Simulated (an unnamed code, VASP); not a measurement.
One calculation of W, two programs

```
W
1.0
    -1.52621    1.59944    1.59944
     1.59944   -1.52621    1.59944
     1.59944    1.59944   -1.52621
W
1
Direct
  0.00000 0.00000 0.00000
```

Change from the starting cell: equal engineering shear yz, xz and xy +0.0467, equal normal strain along x, y and z +0.0200.

Alike in both runs: task single point; functional LDA; k mesh 20 × 20 × 20; occupations gaussian, width 0.15 eV; no spin polarisation.

|  | VASP | unnamed code |
| --- | --- | --- |
| version | VASP 6.6.1 | unnamed code |
| potentials or method | VASP PAW LDA potentials, release 64 (W_sv) | scalar-relativistic, plane waves, PAW |
| plane-wave cutoff (eV) | 520 | 420 |
| valence electrons in the cell | 14 | 14 |

The unnamed code gave:

```
gap on the k mesh at the Fermi level (eV)                     : none
pressure (GPa)                                                : -16.4
traceless stress, the component that is largest in VASP (GPa) : -4.81
```

**Question.** What did VASP give for the same quantities?

**Answer.** gap on the k mesh at the Fermi level (eV): none; pressure (GPa): -15.0; traceless stress, the component that is largest in VASP (GPa): -4.89.

The unnamed code warns that its potentials were made for another functional, while VASP's fit it. LDA's correlation is that of Perdew and Zunger in VASP and of Perdew and Wang (1992) in the unnamed code. A gap of «none» marks a metal or a gap that the smearing closes.

Neither program's run includes spin-orbit coupling.

How long it took:

|  | VASP | unnamed code |
| --- | --- | --- |
| wall time | not given | 8.2 s |
| run on | 1 core | 1 thread |
| processor | AMD EPYC 9R45 (Zen 5) | Arm Neoverse V1 |
| launch command | `mpirun -np 1 vasp_std > vasp.out` | `dft run input.yaml --threads 1 --pin off --max-ram 2048MiB --backend cpu --events-out ev --progress --plain --runs-dir out` |

Each run was timed once on a shared host, so it is rough. A time includes anything else that the run computed. The unnamed code was a development build.
